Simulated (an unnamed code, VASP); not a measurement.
Zr2TiC3: VASP beside the unnamed code

```
Zr Ti C
1.0
     3.25345    0.00000    0.00000
    -1.62673    2.81757    0.00000
     0.00000    0.00000   15.85179
Zr Ti C
4 2 6
Direct
  0.66667 0.33333 0.08680
  0.66667 0.33333 0.58680
  0.33333 0.66667 0.41320
  0.33333 0.66667 0.91320
  0.00000 0.00000 0.25000
  0.00000 0.00000 0.75000
  0.66667 0.33333 0.32657
  0.66667 0.33333 0.82657
  0.00000 0.00000 0.00000
  0.00000 0.00000 0.50000
  0.33333 0.66667 0.17343
  0.33333 0.66667 0.67343
```

Alike in both runs: task single point; functional PBE; k mesh 6 × 6 × 2; occupations gaussian, width 0.2 eV; no spin polarisation.

|  | VASP | unnamed code |
| --- | --- | --- |
| version | VASP 6.6.1 | unnamed code |
| potentials or method | VASP PAW PBE potentials, release 64 (Zr_sv, Ti_sv, C) | scalar-relativistic, plane waves, PAW |
| plane-wave cutoff (eV) | 520 | 420 |
| valence electrons in the cell | 96 | 96 |

|  | VASP | unnamed code | unnamed code less VASP |
| --- | --- | --- | --- |
| gap on the k mesh at the Fermi level (eV) | none | none | - |
| pressure (GPa) | 0.3 | 0.1 | -0.26 |
| traceless stress, the component that is largest in VASP (GPa) | -0.88 | -0.87 | +0.014 |
| rms of the force components (eV/Å) | 0.011 | 0.011 | -0.0001 |

Atom by atom the forces differ by 0.001 eV/Å (rms over components). A gap of «none» marks a metal or a gap that the smearing closes.

The k mesh is coarse, so the values compare programs but aren't converged.

How long it took:

|  | VASP | unnamed code |
| --- | --- | --- |
| wall time | not given | 3.4 s |
| run on | 1 core | 1 thread |
| processor | Intel Xeon Platinum 8375C (Ice Lake) | Intel Xeon 6975P-C (Granite Rapids) |
| launch command | `mpirun -np 1 vasp_std > vasp.out` | `dft run input.yaml --threads 1 --pin off --max-ram 2560MiB --backend cpu --events-out ev --progress --plain --runs-dir out` |

Each run was timed once on a host shared with other jobs, which can slow it. A time includes anything else that the run computed. The unnamed code was a development build. These times show the scale of the cost.
